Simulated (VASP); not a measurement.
# Y7TiN8 (Fm-3m) in VASP: single point with PBEsol+U

Aim: the single point of Y7TiN8 with PBEsol+U.

Everything below comes from runs of VASP 6.6.1. Logs are shortened: lines on timing, memory, paths and dates and some standing lists are left out, and cuts for length are marked.

## (1) The cell of the first run

It takes space group Fm-3m (No. 225, cubic). The conventional cell has a = 9.787 Å, b = 9.787 Å, c = 9.787 Å, α = 90.00°, β = 90.00°, γ = 90.00°. Ti (site symmetry m-3m) has 6 N at 2.34 Å within 3.1 Å. Y (site symmetry mmm) has 6 N at 2.45 Å within 3.2 Å. Y (site symmetry m-3m) has 6 N at 2.55 Å and 12 Y at 3.46 Å within 3.5 Å. Within 3.2 Å of N (site symmetry -43m) lie 6 Y at 2.45 Å. N (site symmetry 4mm) has 1 Ti at 2.34 Å and 5 Y at 2.45 to 2.55 Å within 3.1 Å.

## (2) Single point, PBEsol+U, collinear spin

The input, INCAR:

```
  PREC = Accurate
  ENCUT = 600
  EDIFF = 1E-6
  ISMEAR = 0
  SIGMA = 0.05
  LREAL = F
  LASPH = T
  NELM = 200
  ALGO = Normal
  ISIF = 2
  LWAVE = F
  LCHARG = F
  ISPIN = 2
  MAGMOM = 0.57 0.01 0.02 0.02 0.02 0.02 0.01 0.05 0 -0.04 -0.03 -0.03 -0.03 -0.03 -0.04 0
  LORBIT = 11
  NUPDOWN = 1.0
  LMAXMIX = 4
  LDAU = T
  LDAUTYPE = 2
  LDAUL = 2 -1 -1
  LDAUU = 3 0 0
  LDAUJ = 0 0 0
  LDAUPRINT = 1
  GGA = PS
  NBANDS = 82
  GGA_COMPAT = F
```

The input, KPOINTS:

```
Automatic mesh
0
Gamma
  3 3 3
```

The input, POSCAR:

```
Y7TiN8
1.0
    0.0000000000      4.8935000000      4.8935000000
    4.8935000000      0.0000000000      4.8935000000
    4.8935000000      4.8935000000      0.0000000000
Ti Y N
1 7 8
Direct
    0.2500000000      0.2500000000      0.2500000000
    0.2500000000      0.2500000000      0.7500000000
    0.2500000000      0.7500000000      0.2500000000
    0.2500000000      0.7500000000      0.7500000000
    0.7500000000      0.2500000000      0.2500000000
    0.7500000000      0.2500000000      0.7500000000
    0.7500000000      0.7500000000      0.2500000000
    0.7500000000      0.7500000000      0.7500000000
    1.0000000000      1.0000000000      1.0000000000
    0.0105997846      0.0105997846      0.4894002154
    0.0105997846      0.4894002154      0.0105997846
    0.0105997846      0.4894002154      0.4894002154
    0.4894002154      0.0105997846      0.0105997846
    0.4894002154      0.0105997846      0.4894002154
    0.4894002154      0.4894002154      0.0105997846
    0.5000000000      0.5000000000      0.5000000000
```

Potentials or basis: VASP PAW PBE potentials, release 64 (Ti_sv, Y_sv, N).

Launch:

```sh
$ cat potpaw_PBE.64/Ti_sv/POTCAR potpaw_PBE.64/Y_sv/POTCAR potpaw_PBE.64/N/POTCAR > POTCAR
$ mpirun -np 1 vasp_std > vasp.out
```

OUTCAR:

```text
PREC = Accurate
   ENCUT = 600
   EDIFF = 1E-6
   ISMEAR = 0
   LREAL = F
   LASPH = T
   NELM = 200
   ISIF = 2
   ISPIN = 2
   LORBIT = 11
   NUPDOWN = 1.0
   GGA = PS

 ion  position               nearest neighbor table
   1  0.250  0.250  0.250-  10 2.34  11 2.34  12 2.34  13 2.34  14 2.34  15 2.34   2 3.46   3 3.46
                             5 3.46   2 3.46   4 3.46   6 3.46   3 3.46   4 3.46   7 3.46   5 3.46
   2  0.250  0.250  0.750-   9 2.45  16 2.45  12 2.45  13 2.45  14 2.45  11 2.45   1 3.46   4 3.46
                             6 3.46   1 3.46   3 3.46   5 3.46   3 3.46   4 3.46   8 3.46   5 3.46
   3  0.250  0.750  0.250-   9 2.45  16 2.45  12 2.45  13 2.45  15 2.45  10 2.45   1 3.46   4 3.46
                             7 3.46   2 3.46   4 3.46   8 3.46   1 3.46   2 3.46   5 3.46   5 3.46
   4  0.250  0.750  0.750-   9 2.45  16 2.45  11 2.45  14 2.45  15 2.45  10 2.45   2 3.46   3 3.46
                             8 3.46   1 3.46   3 3.46   7 3.46   1 3.46   2 3.46   6 3.46   6 3.46
   5  0.750  0.250  0.250-   9 2.45  16 2.45  11 2.45  14 2.45  15 2.45  10 2.45   1 3.46   6 3.46
                             7 3.46   2 3.46   6 3.46   8 3.46   3 3.46   7 3.46   8 3.46   1 3.46
   6  0.750  0.250  0.750-   9 2.45  16 2.45  12 2.45  13 2.45  15 2.45  10 2.45   2 3.46   5 3.46
                             8 3.46   1 3.46   5 3.46   7 3.46   4 3.46   7 3.46   8 3.46   1 3.46
   7  0.750  0.750  0.250-   9 2.45  16 2.45  12 2.45  13 2.45  14 2.45  11 2.45   3 3.46   5 3.46
                             8 3.46   4 3.46   6 3.46   8 3.46   1 3.46   5 3.46   6 3.46   1 3.46
   8  0.750  0.750  0.750-  10 2.55  11 2.55  12 2.55  13 2.55  14 2.55  15 2.55   4 3.46   6 3.46
                             7 3.46   3 3.46   5 3.46   7 3.46   2 3.46   5 3.46   6 3.46   2 3.46
   9  0.000  0.000  0.000-   2 2.45   3 2.45   4 2.45   5 2.45   6 2.45   7 2.45
  10  0.011  0.011  0.489-   1 2.34   3 2.45   4 2.45   5 2.45   6 2.45   8 2.55
  11  0.011  0.489  0.011-   1 2.34   2 2.45   4 2.45   5 2.45   7 2.45   8 2.55
  12  0.011  0.489  0.489-   1 2.34   2 2.45   3 2.45   6 2.45   7 2.45   8 2.55
  13  0.489  0.011  0.011-   1 2.34   2 2.45   3 2.45   6 2.45   7 2.45   8 2.55
  14  0.489  0.011  0.489-   1 2.34   2 2.45   4 2.45   5 2.45   7 2.45   8 2.55
  15  0.489  0.489  0.011-   1 2.34   3 2.45   4 2.45   5 2.45   6 2.45   8 2.55
  16  0.500  0.500  0.500-   2 2.45   3 2.45   4 2.45   5 2.45   6 2.45   7 2.45

  LATTYP: Found a face centered cubic cell.
 ALAT       =     9.7870000000

  Lattice vectors:

 A1 = (   0.0000000000,   4.8935000000,   4.8935000000)
 A2 = (   4.8935000000,   0.0000000000,   4.8935000000)
 A3 = (   4.8935000000,   4.8935000000,   0.0000000000)

Analysis of symmetry for initial positions (statically):
=====================================================================
 Subroutine PRICEL returns:
 Original cell was already a primitive cell.

 Routine SETGRP: Setting up the symmetry group for a
 face centered cubic supercell.

 Subroutine GETGRP returns: Found 48 space group operations
 (whereof 24 operations were pure point group operations)
 out of a pool of 48 trial point group operations.

The static configuration has the point symmetry T_d .
 The point group associated with its full space group is O_h .

Analysis of symmetry for dynamics (positions and initial velocities):
=====================================================================
 Subroutine PRICEL returns:
 Original cell was already a primitive cell.

 Routine SETGRP: Setting up the symmetry group for a
 face centered cubic supercell.

 Subroutine GETGRP returns: Found 48 space group operations
 (whereof 24 operations were pure point group operations)
 out of a pool of 48 trial point group operations.

The dynamic configuration has the point symmetry T_d .
 The point group associated with its full space group is O_h .

Analysis of structural, dynamic, and magnetic symmetry:
=====================================================================
 Subroutine PRICEL returns:
 Original cell was already a primitive cell.

 Routine SETGRP: Setting up the symmetry group for a
 face centered cubic supercell.

 Subroutine GETGRP returns: Found 16 space group operations
 (whereof  8 operations were pure point group operations)
 out of a pool of 48 trial point group operations.

The overall configuration has the point symmetry D_2d.
 The point group associated with its full space group is D_4h.

 Subroutine INISYM returns: Found 16 space group operations
 (whereof  8 operations are pure point group operations),
 and found     1 'primitive' translations

----------------------------------------------------------------------------------------

                                     Primitive cell

  volume of cell :     234.3629

  direct lattice vectors                    reciprocal lattice vectors
     0.000000000  4.893500000  4.893500000    -0.102176356  0.102176356  0.102176356
[... 122 lines left out ...]
   U (eV)           for each species LDAUU =   3.0  0.0  0.0
   J (eV)           for each species LDAUJ =   0.0  0.0  0.0
   GGA     = PS    functional components
   LHFCALC =     F    Hartree Fock is set to
   AEXX    =    0.0000 exact exchange contribution
   IVDW    =     0    specifies the selected vdW correction
   LEPSILON=     F    determine dielectric tensor
   LRPA    =     F    only Hartree local field effects (RPA)
 spin polarized calculation
 Gauss-broadening in eV      SIGMA  =   0.05
  energy-cutoff  :      600.00
  volume of cell :      234.36
 maximum number of plane-waves:      7837
   NGX = 27   NGY = 27   NGZ = 27

atom =   1  type =  1  l = 2

 onsite density matrix

spin component  1

  0.1987  0.0000  0.0000 -0.0000  0.0000
  0.0000  0.1995 -0.0000  0.0000 -0.0000
  0.0000 -0.0000  0.2025  0.0000 -0.0000
 -0.0000  0.0000  0.0000  0.1995 -0.0000
  0.0000 -0.0000 -0.0000 -0.0000  0.2026

spin component  2

  0.0719 -0.0000  0.0000  0.0000 -0.0000
 -0.0000  0.0719 -0.0000 -0.0000 -0.0000
  0.0000 -0.0000  0.1851  0.0000 -0.0000
  0.0000 -0.0000  0.0000  0.0719 -0.0000
 -0.0000 -0.0000 -0.0000 -0.0000  0.1851

 occupancies and eigenvectors

  o =  0.0719  v =  0.0000  0.0000  0.0000  0.0000  0.0000  1.0000  0.0000  0.0000  0.0000  0.0000      0.0000  0.0000  0.0000  0.0000  0.0000  0.0000  0.0000  0.0000  0.0000  0.0000
  o =  0.0719  v =  0.0000  0.0000  0.0000  0.0000  0.0000  0.0000 -0.6486 -0.0000 -0.7611 -0.0000      0.0000  0.0000  0.0000  0.0000  0.0000  0.0000  0.0000  0.0000  0.0000  0.0000
  o =  0.0719  v =  0.0000  0.0000  0.0000  0.0000  0.0000  0.0000  0.7611  0.0000 -0.6486  0.0000      0.0000  0.0000  0.0000  0.0000  0.0000  0.0000  0.0000  0.0000  0.0000  0.0000
  o =  0.1851  v =  0.0000  0.0000  0.0000  0.0000  0.0000  0.0000  0.0000 -1.0000 -0.0000 -0.0000      0.0000  0.0000  0.0000  0.0000  0.0000  0.0000  0.0000  0.0000  0.0000  0.0000
  o =  0.1851  v =  0.0000  0.0000  0.0000  0.0000  0.0000  0.0000  0.0000  0.0000  0.0000 -1.0000      0.0000  0.0000  0.0000  0.0000  0.0000  0.0000  0.0000  0.0000  0.0000  0.0000
  o =  0.1987  v =  1.0000  0.0000  0.0000  0.0000  0.0000  0.0000  0.0000  0.0000  0.0000  0.0000      0.0000  0.0000  0.0000  0.0000  0.0000  0.0000  0.0000  0.0000  0.0000  0.0000
  o =  0.1995  v =  0.0000 -0.8218 -0.0000  0.5698  0.0000  0.0000  0.0000  0.0000  0.0000  0.0000      0.0000  0.0000  0.0000  0.0000  0.0000  0.0000  0.0000  0.0000  0.0000  0.0000
  o =  0.1995  v =  0.0000 -0.5698 -0.0000 -0.8218  0.0000  0.0000  0.0000  0.0000  0.0000  0.0000      0.0000  0.0000  0.0000  0.0000  0.0000  0.0000  0.0000  0.0000  0.0000  0.0000
  o =  0.2025  v =  0.0000 -0.0000  1.0000  0.0000  0.0000  0.0000  0.0000  0.0000  0.0000  0.0000      0.0000  0.0000  0.0000  0.0000  0.0000  0.0000  0.0000  0.0000  0.0000  0.0000
  o =  0.2026  v =  0.0000 -0.0000  0.0000 -0.0000 -1.0000  0.0000  0.0000  0.0000  0.0000  0.0000      0.0000  0.0000  0.0000  0.0000  0.0000  0.0000  0.0000  0.0000  0.0000  0.0000

 number of electron     129.0000007 magnetization       1.0000009

 Free energy of the ion-electron system (eV)
  ---------------------------------------------------
  ext. energy  EPLUGINS =         0.00000000
  ---------------------------------------------------
  free energy    TOTEN  =      -150.74658656 eV

  energy without entropy =     -150.73774709  energy(sigma->0) =     -150.74216682

 E-fermi :   4.2329     XC(G=0): -11.3884

 val. band max:        5.2800337709   @ k =   0.3333   0.0000   0.0000
 cond. band min:       4.2890914181   @ k =   0.0000   0.0000   0.0000
 fundamental gap:     -0.9909423528
 Fermi energy:         5.2910551188

 spin component 1

 k-point     1 :       0.0000    0.0000    0.0000
  band No.  band energies     occupation
      1     -53.8103      1.00000
      2     -37.2029      1.00000
      3     -36.4486      1.00000
      4     -36.3706      1.00000
      5     -36.3705      1.00000
      6     -36.3705      1.00000
[... 463 lines left out ...]
     75       8.1169      0.00000
     76       8.2187      0.00000
 Fermi energy:         4.2329332116

 spin component 2

 k-point     1 :       0.0000    0.0000    0.0000
  band No.  band energies     occupation
      1     -53.3851      1.00000
      2     -37.1624      1.00000
      3     -36.4298      1.00000
      4     -36.3522      1.00000
      5     -36.3521      1.00000
      6     -36.3521      1.00000
[... 463 lines left out ...]
     75       8.1938      0.00000
     76       8.3745      0.00000
 [bands above 76 left out]

------------------------ aborting loop because EDIFF is reached ----------------------------------------

  FORCE on cell =-STRESS in cart. coord.  units (eV):
  Direction    XX          YY          ZZ          XY          YZ          ZX
  --------------------------------------------------------------------------------------
  -------------------------------------------------------------------------------------
  Total      -16.3527313    -16.3527313    -16.3485474      0.0000000      0.0000000      0.0000000
  in kB     -111.7923561   -111.7923561   -111.7637540      0.0000000      0.0000000      0.0000000
  external PRESSURE =    -111.7828221 kB  Pullay stress =       0.0000000 kB

 VOLUME and BASIS-vectors are now :
 -----------------------------------------------------------------------------
  energy-cutoff  :      600.00
  volume of cell :      234.36
      direct lattice vectors                 reciprocal lattice vectors
     0.000000000  4.893500000  4.893500000    -0.102176356  0.102176356  0.102176356
     4.893500000  0.000000000  4.893500000     0.102176356 -0.102176356  0.102176356
     4.893500000  4.893500000  0.000000000     0.102176356  0.102176356 -0.102176356

 POSITION                                       TOTAL-FORCE (eV/Angst)
 -----------------------------------------------------------------------------------
      2.44675      2.44675      2.44675         0.000000     -0.000000     -0.000000
      4.89350      4.89350      2.44675         0.000000     -0.000000     -0.000000
      4.89350      2.44675      4.89350         0.000000     -0.000000     -0.000000
      7.34025      4.89350      4.89350         0.000000     -0.000000     -0.000000
      2.44675      4.89350      4.89350         0.000000     -0.000000     -0.000000
      4.89350      7.34025      4.89350         0.000000     -0.000000     -0.000000
[... 8 lines left out ...]
      2.44675      2.44675      4.78976         0.000000     -0.000000      0.117526
      4.89350      4.89350      4.89350         0.000000     -0.000000     -0.000000
 -----------------------------------------------------------------------------------
    total drift:                               -0.000000      0.000000      0.000000

  FREE ENERGIE OF THE ION-ELECTRON SYSTEM (eV)
  ---------------------------------------------------
  free  energy   TOTEN  =      -150.7465865563 eV

  energy  without entropy=     -150.7377470894  energy(sigma->0) =     -150.74216682

 total charge

# of ion       s       p       d       f       tot
--------------------------------------------------
    1        2.156   6.134   1.571   0.000   9.861
    2        2.192   6.523   1.069   0.094   9.878
    3        2.192   6.523   1.069   0.094   9.878
    4        2.192   6.523   1.069   0.094   9.878
    5        2.192   6.523   1.069   0.094   9.878
    6        2.192   6.523   1.069   0.094   9.878
[... 8 lines left out ...]
   15        1.234   2.361   0.000   0.000   3.595
   16        1.234   2.388   0.000   0.000   3.622
--------------------------------------------------
tot         27.357  70.624   8.988   0.631 107.600

 magnetization (x)

# of ion       s       p       d       f       tot
--------------------------------------------------
    1        0.005   0.004   0.415   0.000   0.424
    2        0.001   0.001   0.043   0.001   0.046
    3        0.001   0.001   0.043   0.001   0.046
    4        0.001   0.001   0.043   0.001   0.046
    5        0.001   0.001   0.043   0.001   0.046
    6        0.001   0.001   0.043   0.001   0.046
[... 8 lines left out ...]
   15       -0.001  -0.017   0.000   0.000  -0.018
   16       -0.000   0.004   0.000   0.000   0.003
--------------------------------------------------
tot          0.004  -0.079   0.759   0.010   0.695
```

Wall time 29 min (1 thread of Intel Xeon 8259CL, shared host); peak memory 0.68 GiB.

What came out:

```yaml
Free_energy: -150.7466 eV
Pressure: -11.2 GPa
Largest_force: 0.118 eV/Å
Net_moment: 1.00 μB per cell
Site_moments: Ti +0.42; Y +0.05, +0.10 (each value once); N +0.00, -0.02 (each value once) μB
Valence_electrons_inside_the_program's_atomic_spheres: Ti 9.86; Y 9.88, 9.66 (each value once); N 3.62, 3.60 (each value once)
```

Forces on the atoms (eV/Å):
```
Ti   0.000  0.000  0.000
Y    0.000  0.000  0.000
Y    0.000  0.000  0.000
Y    0.000  0.000  0.000
Y    0.000  0.000  0.000
Y    0.000  0.000  0.000
Y    0.000  0.000  0.000
Y    0.000  0.000  0.000
N    0.000  0.000  0.000
N    0.000  0.000 -0.118
N    0.000 -0.117  0.000
N    0.117  0.000  0.000
N   -0.117  0.000  0.000
N    0.000  0.117  0.000
N    0.000  0.000  0.118
N    0.000  0.000  0.000
```

Eigenvalues of the final occupation matrices:
```csv
site,spin,trace,eigenvalues
site 1 d,1,1.00,0.20 0.20 0.20 0.20 0.20
site 1 d,2,0.59,0.07 0.07 0.07 0.19 0.19
```

Caveat: the k points lie up to 0.37 Å⁻¹ apart; the PAW data sets were made with another functional, which shifts forces and pressure a little; the total moment is fixed, so each spin has its own Fermi level and the state may be an excited one.
